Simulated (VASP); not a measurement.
Crystal: GaSb.

```
Ga Sb
1.0
     0.06030    3.06486    3.06486
     3.06486    0.06030    3.06486
     3.06486    3.06486    0.06030
Ga Sb
1 1
Direct
  0.00139 0.00139 0.00139
  0.24861 0.24861 0.24861
```

This cell differs from its parent crystal: epitaxial 111 strain -2.0%.

Base run:

| Quantity | Value |
| --- | --- |
| Program | VASP 6.6.1 |
| Functional | r2SCAN |
| Potentials or basis | VASP PAW PBE potentials, release 64 (Ga_d, Sb) |
| Cutoff | 520 eV |
| k mesh | 8 × 8 × 8 |
| Occupations | fermi-dirac, width 0.02 eV |
| Spin | no spin polarisation |

Its results: band gap on the k mesh 0.51 eV; pressure 1.9 GPa.

Question: The run is repeated on the same cell with these changes: functional from r2SCAN to PBE. What comes out?

Answer: Band gap on the k mesh 0.11 eV; pressure 3.8 GPa.

Caveats: semilocal functionals underestimate gaps, and a narrow one can read as zero; spin-orbit coupling is left out, which moves the levels of the heavy elements; the PAW data sets were made with another functional, which shifts forces and pressure a little (at least some runs); the cell stands under pressure (at least some runs).

A k mesh can miss the band edges.

Wall times with 2 atoms in the input: PBE single point, 72 s; r2SCAN single point, 2 min. They ran on one MPI rank of Intel Xeon 8259CL. Launch command: `mpirun -np 1 vasp_std > vasp.out`. Each time covers all that its run computed. The hosts were shared with other jobs.
